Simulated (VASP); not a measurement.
# BeTe (F-43m) in VASP: a series of runs

Runs on BeTe. Level: PBEsol. Tasks: elastic constants.

Program: VASP 6.6.1. These are calculated values, not measurements. Logs are shortened: lines on timing, memory, paths and dates and some standing lists are left out, and cuts for length are marked.

## (1) The cell of the first run

Symmetry: F-43m, No. 216, cubic system. The conventional cell has a = 5.287 Å, b = 5.287 Å, c = 5.287 Å, α = 90.00°, β = 90.00°, γ = 90.00°. Within 3.0 Å of Be (site symmetry -43m) lie 4 Te at 2.29 Å. Te (site symmetry -43m) has 4 Be at 2.29 Å within 3.0 Å.

## (2) Elastic constants, PBEsol

Input file INCAR:

```
SYSTEM = BeTe
  ALGO = Normal
  EDIFF = 1E-8
  ENCUT = 600
  GGA = PS
  IBRION = 6
  ISIF = 3
  ISMEAR = 0
  LASPH = .TRUE.
  LCHARG = .FALSE.
  LREAL = .FALSE.
  LWAVE = .FALSE.
  NBANDS = 11
  NELM = 100
  NFREE = 2
  NSW = 1
  POTIM = 0.015
  PREC = Accurate
  SIGMA = 0.01
```

Input file KPOINTS:

```
k-points
0
G
  8 8 8
  0 0 0
```

Input file POSCAR:

```
BeTe
1.0
    0.0000000000      2.6433948177      2.6433948177
    2.6433948177      0.0000000000      2.6433948177
    2.6433948177      2.6433948177      0.0000000000
Be Te
1 1
Direct
    0.0000000000      0.0000000000      0.0000000000
    0.7500000000      0.7500000000      0.7500000000
```

Potentials or basis: VASP PAW PBE potentials, release 64 (Be, Te).

Started as:

```console
$ cat potpaw_PBE.64/Be/POTCAR potpaw_PBE.64/Te/POTCAR > POTCAR
$ mpirun -np 1 vasp_std > vasp.out
```

OUTCAR:

```text
SYSTEM = BeTe
   EDIFF = 1E-8
   ENCUT = 600
   GGA = PS
   IBRION = 6
   ISIF = 3
   ISMEAR = 0
   LASPH = .TRUE.
   LREAL = .FALSE.
   NELM = 100
   NFREE = 2
   NSW = 1
   POTIM = 0.015
   PREC = Accurate

 ion  position               nearest neighbor table
   1  0.000  0.000  0.000-   2 2.29   2 2.29   2 2.29   2 2.29
   2  0.750  0.750  0.750-   1 2.29   1 2.29   1 2.29   1 2.29

  LATTYP: Found a face centered cubic cell.
 ALAT       =     5.2867896354

  Lattice vectors:

 A1 = (   0.0000000000,   2.6433948177,   2.6433948177)
 A2 = (   2.6433948177,   0.0000000000,   2.6433948177)
 A3 = (   2.6433948177,   2.6433948177,   0.0000000000)

Analysis of symmetry for initial positions (statically):
=====================================================================
 Subroutine PRICEL returns:
 Original cell was already a primitive cell.

 Routine SETGRP: Setting up the symmetry group for a
 face centered cubic supercell.

 Subroutine GETGRP returns: Found 24 space group operations
 (whereof 24 operations were pure point group operations)
 out of a pool of 48 trial point group operations.

The static configuration has the point symmetry T_d .

Analysis of symmetry for dynamics (positions and initial velocities):
=====================================================================
 Subroutine PRICEL returns:
 Original cell was already a primitive cell.

 Routine SETGRP: Setting up the symmetry group for a
 face centered cubic supercell.

 Subroutine GETGRP returns: Found 24 space group operations
 (whereof 24 operations were pure point group operations)
 out of a pool of 48 trial point group operations.

The dynamic configuration has the point symmetry T_d .

 Subroutine INISYM returns: Found 24 space group operations
 (whereof 24 operations are pure point group operations),
 and found     1 'primitive' translations

----------------------------------------------------------------------------------------

                                     Primitive cell

  volume of cell :      36.9416

  direct lattice vectors                    reciprocal lattice vectors
     0.000000000  2.643394818  2.643394818    -0.189150708  0.189150708  0.189150708
     2.643394818  0.000000000  2.643394818     0.189150708 -0.189150708  0.189150708
     2.643394818  2.643394818  0.000000000     0.189150708  0.189150708 -0.189150708

  length of vectors
     3.738324802  3.738324802  3.738324802     0.327618636  0.327618636  0.327618636

  position of ions in fractional coordinates (direct lattice)
     0.000000000  0.000000000  0.000000000
     0.750000000  0.750000000  0.750000000

  ion indices of the primitive-cell ions
   primitive index   ion index
                 1           1
                 2           2

----------------------------------------------------------------------------------------

 KPOINTS: k-points

Automatic generation of k-mesh.
 Grid dimensions read from file:
 generate k-points for:    8    8    8

 Generating k-lattice:

  Cartesian coordinates                     Fractional coordinates (reciprocal lattice)
    -0.023643838  0.023643838  0.023643838     0.125000000  0.000000000  0.000000000
     0.023643838 -0.023643838  0.023643838     0.000000000  0.125000000  0.000000000
     0.023643838  0.023643838 -0.023643838     0.000000000  0.000000000  0.125000000

  Length of vectors
     0.040952329  0.040952329  0.040952329

  Shift w.r.t. Gamma in fractional coordinates (k-lattice)
[... 105 lines left out ...]

  FORCE on cell =-STRESS in cart. coord.  units (eV):
  Direction    XX          YY          ZZ          XY          YZ          ZX
  --------------------------------------------------------------------------------------
  -------------------------------------------------------------------------------------
  Total        3.5566485      3.5566485      3.5566485      0.0000000      0.0000000     -0.0000000
  in kB      154.2536433    154.2536433    154.2536433      0.0000000      0.0000000     -0.0000000
  external PRESSURE =     154.2536433 kB  Pullay stress =       0.0000000 kB
[... 89 lines left out ...]
  FREE ENERGIE OF THE ION-ELECTRON SYSTEM (eV)
  ---------------------------------------------------
  free  energy   TOTEN  =        -7.8572727101 eV

  energy  without entropy=       -7.8572727101  energy(sigma->0) =       -7.85727271

 E-fermi :   7.7087     XC(G=0): -10.0340

 val. band max:        7.6208906773   @ k =   0.0000   0.0000   0.0000
 cond. band min:       8.7400312953   @ k =   0.5000   0.5000   0.0000
 fundamental gap:      1.1191406180
 Fermi energy:         7.7087399444

 k-point     1 :       0.0000    0.0000    0.0000
  band No.  band energies     occupation
      1      -6.3313      2.00000
      2       7.5248      2.00000
      3       7.5248      2.00000
      4       7.6209      2.00000
      5      10.8935      0.00000
      6      10.9268      0.00000
      7      10.9268      0.00000
      8      12.8949      0.00000
      9      16.0105      0.00000
     10      18.0593      0.00000
     11      18.3971      0.00000
[... 310 lines left out ...]
  band No.  band energies     occupation
      1      -4.0460      2.00000
      2       1.0547      2.00000
      3       3.8499      2.00000
      4       4.9423      2.00000
      5      11.4231      0.00000
      6      12.0905      0.00000
      7      14.8992      0.00000
      8      15.8558      0.00000
      9      16.3699      0.00000
     10      19.5525      0.00000
     11      20.3487      0.00000

 [... further k-points ...]

[... ionic steps 4 to 14 ...]

--------------------------------------- Ionic step       15  -------------------------------------------

 number of electron       8.0000000 magnetization

------------------------ aborting loop because EDIFF is reached ----------------------------------------
[... 67 lines left out ...]
--------------------------------------- Ionic step       17  -------------------------------------------

 number of electron       8.0000000 magnetization

 Free energy of the ion-electron system (eV)
  ---------------------------------------------------
  ext. energy  EPLUGINS =         0.00000000
  ---------------------------------------------------
  free energy    TOTEN  =        -7.91357715 eV

  energy without entropy =       -7.91357715  energy(sigma->0) =       -7.91357715

 E-fermi :   7.4565     XC(G=0):  -9.9709

 val. band max:        7.4052915420   @ k =   0.0000   0.0000   0.0000
 cond. band min:       8.6694468580   @ k =   0.5000   0.5000   0.0000
 fundamental gap:      1.2641553160
 Fermi energy:         7.4564947106

 k-point     1 :       0.0000    0.0000    0.0000
  band No.  band energies     occupation
      1      -6.4100      2.00000
      2       7.2924      2.00000
      3       7.3500      2.00000
      4       7.4053      2.00000
      5      10.6922      0.00000
      6      10.7285      0.00000
      7      10.7673      0.00000
      8      12.5616      0.00000
      9      15.7872      0.00000
     10      17.9941      0.00000
     11      17.9942      0.00000
[... 351 lines left out ...]
  FREE ENERGIE OF THE ION-ELECTRON SYSTEM (eV)
  ---------------------------------------------------
  free  energy   TOTEN  =        -7.9135771486 eV

  energy  without entropy=       -7.9135771486  energy(sigma->0) =       -7.91357715

 INTERNAL STRAIN TENSORS FROM STRAINED CELLS
 ============================================

 INTERNAL STRAIN TENSOR FOR ION    1 for displacements in x,y,z  (eV/Angst):
          X           Y           Z          XY          YZ          ZX
  --------------------------------------------------------------------------------
  x     0.00000    -0.00000    -0.00000     0.00000   -10.96364     0.00000
  y    -0.00000    -0.00000    -0.00000     0.00000     0.00000   -10.96360
  z    -0.00000     0.00000    -0.00000   -10.96358     0.00000     0.00000

 INTERNAL STRAIN TENSORS FROM DISPLACED ATOMS
 ============================================

 INTERNAL STRAIN TENSOR FOR ION    1 for displacements in x,y,z  (eV/Angst):
          X           Y           Z          XY          YZ          ZX
  --------------------------------------------------------------------------------
  x    -0.00000    -0.00000    -0.00000     0.00000   -10.96377     0.00000
  y    -0.00000    -0.00000    -0.00000     0.00000     0.00000   -10.96377
  z    -0.00000    -0.00000    -0.00000   -10.96377     0.00000     0.00000

 INTERNAL STRAIN TENSOR FOR ION    2 for displacements in x,y,z  (eV/Angst):
          X           Y           Z          XY          YZ          ZX
  --------------------------------------------------------------------------------
  x    -0.00000    -0.00000    -0.00000     0.00000    10.96458     0.00000
  y     0.00000     0.00000     0.00000     0.00000     0.00000    10.96458
  z    -0.00000    -0.00000    -0.00000    10.96458     0.00000     0.00000

 Eigenvectors and eigenvalues of the dynamical matrix
 ----------------------------------------------------

   1 f  =   17.786005 THz   111.752762 2PiTHz  593.277251 cm-1    73.556971 meV
             X         Y         Z           dx          dy          dz
      0.000000  0.000000  0.000000     0.000000    0.966451    0.000000
      3.965092  3.965092  3.965092     0.000000   -0.256850    0.000000
[... 21 lines left out ...]
   6 f/i=    0.000104 THz     0.000653 2PiTHz    0.003465 cm-1     0.000430 meV
             X         Y         Z           dx          dy          dz
      0.000000  0.000000  0.000000     0.000000    0.000000   -0.256850
      3.965092  3.965092  3.965092     0.000000    0.000000   -0.966451

--------------------------------------------------------------------------------------------------------

 ELASTIC MODULI CONTR FROM IONIC RELAXATION (kBar)
 Direction    XX          YY          ZZ          XY          YZ          ZX
 --------------------------------------------------------------------------------
 XX          -0.0000     -0.0000     -0.0000     -0.0000     -0.0000     -0.0000
 YY          -0.0000     -0.0000     -0.0000     -0.0000     -0.0000     -0.0000
 ZZ          -0.0000     -0.0000     -0.0000     -0.0000     -0.0000     -0.0000
 XY          -0.0000     -0.0000     -0.0000   -478.4892      0.0000      0.0000
 YZ          -0.0000     -0.0000     -0.0000      0.0000   -478.4892     -0.0000
 ZX          -0.0000     -0.0000     -0.0000      0.0000     -0.0000   -478.4892
 --------------------------------------------------------------------------------

 TOTAL ELASTIC MODULI (kBar)
 Direction    XX          YY          ZZ          XY          YZ          ZX
 --------------------------------------------------------------------------------
 XX        1445.3740    792.5463    792.5463     -0.0000     -0.0000     -0.0000
 YY         792.5463   1445.3740    792.5463     -0.0000     -0.0000      0.0000
 ZZ         792.5463    792.5463   1445.3740     -0.0000     -0.0000     -0.0000
 XY          -0.0000     -0.0000     -0.0000    628.3267      0.0000      0.0000
 YZ          -0.0000     -0.0000     -0.0000      0.0000    628.3267     -0.0000
 ZX          -0.0000      0.0000     -0.0000      0.0000     -0.0000    628.3267
 --------------------------------------------------------------------------------
```

Wall time 9.4 min (1 thread of Intel Xeon 6975P-C, shared host); peak memory 0.28 GiB.

What came out:

```
Elastic constants C11, C12, C44                         : 160, 95, 63 GPa
Voigt bulk modulus                                      : 116 GPa
Highest phonon frequency at Γ, LO-TO splitting left out : 593 cm⁻¹
```

Phonon frequencies in cm⁻¹ (negative: imaginary):
| q point | frequencies |
| --- | --- |
| (0.000, 0.000, 0.000) | 0 0 0 593 593 593 |

Elastic tensor in Voigt notation (GPa, in the Cartesian axes of the cell as first typed):
```
160  95  95   0   0   0
 95 160  95   0   0   0
 95  95 160   0   0   0
  0   0   0  63   0   0
  0   0   0   0  63   0
  0   0   0   0   0  63
```

Clamped-ion elastic tensor (GPa):
```
160  95  95   0   0   0
 95 160  95   0   0   0
 95  95 160   0   0   0
  0   0   0 111   0   0
  0   0   0   0 111   0
  0   0   0   0   0 111
```

On the elastic constants: the cell is under a pressure of 15.4 GPa, the mean of the first three numbers on OUTCAR's first "in kB" line. VASP's IBRION = 6 tables leave the pressure out of the nine constants of the upper-left block (C11, C12, …, C33). This is a convention, and it matters only for a stressed cell: the moduli and the test of stability need the slopes of stress against strain, which include it. So 15.4 GPa was added to those nine, and the others, such as C44, are unchanged. That makes C11 160 GPa in place of 145, and the Voigt bulk modulus 116 GPa in place of 101. The table in the OUTCAR excerpt is as VASP printed it.

Caveat: the cell is under stress, which shifts elastic constants; the PAW data sets were made with another functional, which shifts forces and pressure a little; spin-orbit coupling is left out, which moves the levels of the heavy elements.

## (3) Elastic constants, PBEsol

This run uses another cell than the first one, of 19.36 Å³/atom, 1.048 times its volume.

Input file INCAR:

```
SYSTEM = BeTe
PREC = Accurate ; ENCUT = 600
EDIFF = 1E-8 ; ISMEAR = 0
SIGMA = 0.01 ; LREAL = .False.
LASPH = .True. ; NELM = 80
ALGO = Normal ; ISIF = 3
LWAVE = .False. ; LCHARG = .False.
GGA = PS ; IBRION = 6
NFREE = 2 ; POTIM = 0.015
NSW = 1
```

Input file KPOINTS:

```
regular mesh
0
Gamma
  8 8 8
  0 0 0
```

Input file POSCAR:

```
BeTe
1.0
    0.0000000000      2.6851166592      2.6851166592
    2.6851166592      0.0000000000      2.6851166592
    2.6851166592      2.6851166592      0.0000000000
Be Te
1 1
Direct
    0.0000000000      0.0000000000      0.0000000000
    0.7500000000      0.7500000000      0.7500000000
```

Potentials or basis: VASP PAW PBE potentials, release 64 (Be, Te).

Started as:

```console
$ cat potpaw_PBE.64/Be/POTCAR potpaw_PBE.64/Te/POTCAR > POTCAR
$ mpirun -np 1 vasp_std > vasp.out
```

It took 6.9 min on 1 thread of Intel Xeon 6975P-C, shared host; peak memory 0.27 GiB.

The run converged. Its results:

```yaml
Elastic_constants_C11_C12_C44: 142, 78, 60 GPa
Voigt_bulk_modulus: 99 GPa
Highest_phonon_frequency_at_Γ_LO-TO_splitting_left_out: 560 cm⁻¹
```

Phonon frequencies in cm⁻¹ (negative: imaginary):
```tsv
q point	frequencies
(0.000, 0.000, 0.000)	0 0 0 560 560 560
```

Elastic tensor in Voigt notation (GPa, in the Cartesian axes of the cell as first typed):
```
142  78  78   0   0   0
 78 142  78   0   0   0
 78  78 142   0   0   0
  0   0   0  60   0   0
  0   0   0   0  60   0
  0   0   0   0   0  60
```

Clamped-ion elastic tensor (GPa):
```
142  78  78   0   0   0
 78 142  78   0   0   0
 78  78 142   0   0   0
  0   0   0  96   0   0
  0   0   0   0  96   0
  0   0   0   0   0  96
```

On the elastic constants: here the cell is under a pressure of 10.4 GPa, so 10.4 GPa was added to the nine constants of the upper-left block (C11, C12, …, C33). That makes C11 142 GPa in place of 131, and the Voigt bulk modulus 99 GPa in place of 89.

Caveat: the cell is under stress, which shifts elastic constants; the PAW data sets were made with another functional, which shifts forces and pressure a little; spin-orbit coupling is left out, which moves the levels of the heavy elements.
